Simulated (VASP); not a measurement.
## LiY3: single point with PBE

Crystal: LiY3.

```
Li Y
1.0
     4.08251    0.00000    0.00000
     0.00000    4.08251    0.00000
     0.00000    0.00000    4.08251
Li Y
1 3
Cartesian
  0.0000 0.0000 0.0000
  2.0413 0.0000 0.0000
  0.0000 0.0000 2.0413
  0.0000 2.0413 0.0000
```

| Property | Result |
| --- | --- |
| Program | VASP 6.6.1 |
| Task | single point |
| Functional | PBE |
| Potentials or basis | VASP PAW PBE potentials, release 64 (Li_sv, Y_sv) |
| Cutoff | 750 eV |
| k mesh | 5 × 5 × 5 |
| Occupations | methfessel-paxton, width 0.1 eV |
| Spin | no spin polarisation |

* Pressure: 60.2 GPa
* Band gap on the k mesh: zero (bands 18 and 19 overlap by 2.81 eV)

Levels at points of the mesh, in eV from the Fermi level:
```tsv
k point	band 16	band 17	band 18	band 19	band 20	band 21
(0.00, 0.00, 0.00)	-1.91	-1.91	-1.86	-1.39	-1.39	4.78
```

Wall time 36 s on 1 thread of Intel Xeon 8481C, on a shared host, peak memory 0.22 GiB.

Caveat: the cell stands under pressure.
